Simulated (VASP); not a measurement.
# Te (Im-3m) in VASP: single point with PBE

Aim: the single point of Te with PBE.

Program: VASP 6.6.1. These are calculated values, not measurements. Logs are shortened: lines on timing, memory, paths and dates and some standing lists are left out, and cuts for length are marked.

### 1 The cell of the first run

The structure is cubic, space group Im-3m (No. 229). The conventional cell has a = 4.152 Å, b = 4.152 Å, c = 4.152 Å, α = 90.00°, β = 90.00°, γ = 90.00°. Te (site symmetry m-3m) has 14 Te at 3.60 to 4.15 Å within 4.7 Å.

This isn't the form of Te at room conditions, which is trigonal, of chains.

### 2 Single point, PBE

POSCAR reads:

```
Te
1.0
   -2.0760470000      2.0760470000      2.0760470000
    2.0760470000     -2.0760470000      2.0760470000
    2.0760470000      2.0760470000     -2.0760470000
Te
1
Direct
    0.0000000000      0.0000000000      0.0000000000
```

INCAR.step1 reads:

```
SYSTEM = Te
ALGO = Normal
EDIFF = 1E-6
ENCUT = 400
GGA = PE
GGA_COMPAT = .False.
ISIF = 2
ISMEAR = -1
LASPH = .True.
LCHARG = .True.
LORBIT = 11
LREAL = .False.
LWAVE = .False.
NBANDS = 9
NEDOS = 2001
NELM = 120
PREC = Accurate
SIGMA = 0.032
```

KPOINTS.step1 reads:

```
k-points
0
Gamma
  11 11 11
  0 0 0
```

INCAR.step2 reads:

```
SYSTEM = Te
ALGO = Normal
EDIFF = 1E-6
ENCUT = 400
GGA = PE
GGA_COMPAT = .False.
ICHARG = 11
ISIF = 2
ISMEAR = -5
LASPH = .True.
LCHARG = .False.
LORBIT = 11
LREAL = .False.
LWAVE = .False.
NBANDS = 9
NEDOS = 1001
NELM = 120
PREC = Accurate
SIGMA = 0.032
```

KPOINTS.step2 reads:

```
k-points
0
Gamma
  17 17 17
  0 0 0
```

Potentials or basis: VASP PAW PBE potentials, release 64 (Te).

On the command line:

```bash
> cat potpaw_PBE.64/Te/POTCAR > POTCAR
> cp INCAR.step1 INCAR
> cp KPOINTS.step1 KPOINTS
> mpirun -np 1 vasp_std > vasp.out
> cp INCAR.step2 INCAR
> cp KPOINTS.step2 KPOINTS
> mpirun -np 1 vasp_std > vasp.out
```

OUTCAR:

```text
SYSTEM = Te
   EDIFF = 1E-6
   ENCUT = 400
   GGA = PE
   ICHARG = 11
   ISIF = 2
   ISMEAR = -5
   LASPH = .True.
   LORBIT = 11
   LREAL = .False.
   NELM = 120
   PREC = Accurate

 ion  position               nearest neighbor table
   1  0.000  0.000  0.000-

  LATTYP: Found a body centered cubic cell.
 ALAT       =     4.1520940000

  Lattice vectors:

 A1 = (  -2.0760470000,   2.0760470000,   2.0760470000)
 A2 = (   2.0760470000,  -2.0760470000,   2.0760470000)
 A3 = (   2.0760470000,   2.0760470000,  -2.0760470000)

Analysis of symmetry for initial positions (statically):
=====================================================================
 Subroutine PRICEL returns:
 Original cell was already a primitive cell.

 Routine SETGRP: Setting up the symmetry group for a
 body centered cubic supercell.

 Subroutine GETGRP returns: Found 48 space group operations
 (whereof 48 operations were pure point group operations)
 out of a pool of 48 trial point group operations.

The static configuration has the point symmetry O_h .

Analysis of symmetry for dynamics (positions and initial velocities):
=====================================================================
 Subroutine PRICEL returns:
 Original cell was already a primitive cell.

 Routine SETGRP: Setting up the symmetry group for a
 body centered cubic supercell.

 Subroutine GETGRP returns: Found 48 space group operations
 (whereof 48 operations were pure point group operations)
 out of a pool of 48 trial point group operations.

The dynamic configuration has the point symmetry O_h .

 Subroutine INISYM returns: Found 48 space group operations
 (whereof 48 operations are pure point group operations),
 and found     1 'primitive' translations

----------------------------------------------------------------------------------------

                                     Primitive cell

  volume of cell :      35.7908

  direct lattice vectors                    reciprocal lattice vectors
    -2.076047000  2.076047000  2.076047000     0.000000000  0.240842332  0.240842332
     2.076047000 -2.076047000  2.076047000     0.240842332  0.000000000  0.240842332
     2.076047000  2.076047000 -2.076047000     0.240842332  0.240842332  0.000000000

  length of vectors
     3.595818883  3.595818883  3.595818883     0.340602492  0.340602492  0.340602492
[... 85 lines left out ...]
   IBRION =     -1    ionic relax: 0-MD 1-quasi-New 2-CG
   NFREE  =      0    steps in history (QN), initial steepest desc. (CG)
   ISIF   =      2    stress and relaxation
   ISYM   =      2    0-nonsym 1-usesym 2-fastsym
   POTIM  = 0.5000    time-step for ionic-motion
   TEBEG  =    0.0;   TEEND  =   0.0 temperature during run
   PSTRESS=    0.0 pullay stress
   NELECT =       6.0000    total number of electrons
   NUPDOWN=      -1.0000    fix difference up-down
   EMIN   =  10.00;   EMAX   =-10.00  energy-range for DOS
   EFERMI =   0.00;   METHOD = LEGACY
   ISMEAR =    -5;   SIGMA  =   0.03  broadening in eV -4-tet -1-fermi 0-gaus
   EFERMI_NEDOS =   21; number of points for ismear=-14 and -15
   IALGO  =     38    algorithm
   IMIX   =      4    mixing-type and parameters
     AMIX     =   0.40;   BMIX     =  1.00
     AMIX_MAG =   1.60;   BMIX_MAG =  1.00
  volume/ion in A,a.u.               =      35.79       241.53
  Fermi-wavevector in a.u.,A,eV,Ry     =   0.902682  1.705821 11.086498  0.814835
  Thomas-Fermi vector in A             =   2.025915
   LORBIT       =     11    0 simple, 1 ext, 2 COOP (PROOUT), +10 PAW based schemes
   GGA     = PE    functional components
   LHFCALC =     F    Hartree Fock is set to
   AEXX    =    0.0000 exact exchange contribution
   IVDW    =     0    specifies the selected vdW correction
   LEPSILON=     F    determine dielectric tensor
   LRPA    =     F    only Hartree local field effects (RPA)
 non-spin polarized calculation
 Fermi weights with tetrahedron method with Bloechl corrections
  energy-cutoff  :      400.00
  volume of cell :       35.79
 maximum number of plane-waves:       682

 number of electron       6.0000000 magnetization

 Free energy of the ion-electron system (eV)
  ---------------------------------------------------
  ext. energy  EPLUGINS =         0.00000000
  ---------------------------------------------------
  free energy    TOTEN  =        -2.62709969 eV

  energy without entropy =       -2.62709969  energy(sigma->0) =       -2.62709969

 E-fermi :   4.9568     XC(G=0):  -9.0750

 val. band max:        4.9897251328   @ k =  -0.1176   0.1765   0.0588
 cond. band min:       4.8936850950   @ k =   0.1765   0.1765   0.1176
 fundamental gap:     -0.0960400377
 Fermi energy:         4.9568227584

 k-point     1 :       0.0000    0.0000    0.0000
  band No.  band energies     occupation
      1      -7.3344      2.00000
      2       6.9211      0.00000
      3       6.9211      0.00000
      4       6.9211      0.00000
      5      12.4684      0.00000
      6      14.4096      0.00000
      7      14.4096      0.00000
      8      14.4096      0.00000
      9      16.5252      0.00000
[... 265 lines left out ...]
 k-point    24 :       0.1765    0.1765    0.0000
  band No.  band energies     occupation
      1      -6.2254      2.00000
      2       2.7485      2.00000
      3       4.8902      1.15797
      4       6.1747      0.00000
      5      12.0528      0.00000
      6      12.8898      0.00000
      7      15.3112      0.00000
      8      15.4833      0.00000
      9      18.0738      0.00000

 [... further k-points ...]

------------------------ aborting loop because EDIFF is reached ----------------------------------------

  FORCE on cell =-STRESS in cart. coord.  units (eV):
  Direction    XX          YY          ZZ          XY          YZ          ZX
  --------------------------------------------------------------------------------------
  -------------------------------------------------------------------------------------
  Total       -1.5804874     -1.5804874     -1.5804874      0.0000000     -0.0000000      0.0000000
  in kB      -70.7505933    -70.7505933    -70.7505933      0.0000000     -0.0000000      0.0000000
  external PRESSURE =     -70.7505933 kB  Pullay stress =       0.0000000 kB

 VOLUME and BASIS-vectors are now :
 -----------------------------------------------------------------------------
  energy-cutoff  :      400.00
  volume of cell :       35.79
      direct lattice vectors                 reciprocal lattice vectors
    -2.076047000  2.076047000  2.076047000     0.000000000  0.240842332  0.240842332
     2.076047000 -2.076047000  2.076047000     0.240842332  0.000000000  0.240842332
     2.076047000  2.076047000 -2.076047000     0.240842332  0.240842332  0.000000000

 POSITION                                       TOTAL-FORCE (eV/Angst)
 -----------------------------------------------------------------------------------
      0.00000      0.00000      0.00000         0.000000      0.000000     -0.000000
 -----------------------------------------------------------------------------------
    total drift:                                0.000000     -0.000000      0.000000

  FREE ENERGIE OF THE ION-ELECTRON SYSTEM (eV)
  ---------------------------------------------------
  free  energy   TOTEN  =        -2.6270996939 eV

  energy  without entropy=       -2.6270996939  energy(sigma->0) =       -2.62709969

 total charge

# of ion       s       p       d       tot
------------------------------------------
    1        1.437   1.707   0.022   3.166
```

OUTCAR.step1:

```text
SYSTEM = Te
   EDIFF = 1E-6
   ENCUT = 400
   GGA = PE
   ISIF = 2
   ISMEAR = -1
   LASPH = .True.
   LORBIT = 11
   LREAL = .False.
[... 504 lines left out ...]
      0.00000      0.00000      0.00000         0.000000     -0.000000     -0.000000
 -----------------------------------------------------------------------------------
    total drift:                                0.000000     -0.000000     -0.000000

  FREE ENERGIE OF THE ION-ELECTRON SYSTEM (eV)
  ---------------------------------------------------
  free  energy   TOTEN  =        -2.6100328514 eV

  energy  without entropy=       -2.6032925484  energy(sigma->0) =       -2.60666270

 total charge

# of ion       s       p       d       tot
------------------------------------------
    1        1.436   1.707   0.023   3.165
```

Run time: 23 s. Hardware: 1 thread of Intel Xeon (Emerald Rapids), shared host; peak memory 0.16 GiB.

What came out:

```yaml
Valence_electrons_inside_the_program's_atomic_spheres: Te 3.17
```

Levels at points of the mesh, in eV from the Fermi level:
| k point | band 1 | band 2 | band 3 | band 4 | band 5 | band 6 |
| --- | --- | --- | --- | --- | --- | --- |
| (0.00, 0.00, 0.00) | -12.29 | 1.96 | 1.96 | 1.96 | 7.51 | 9.45 |

Caveat: spin-orbit coupling is left out, which moves the levels of the heavy elements.
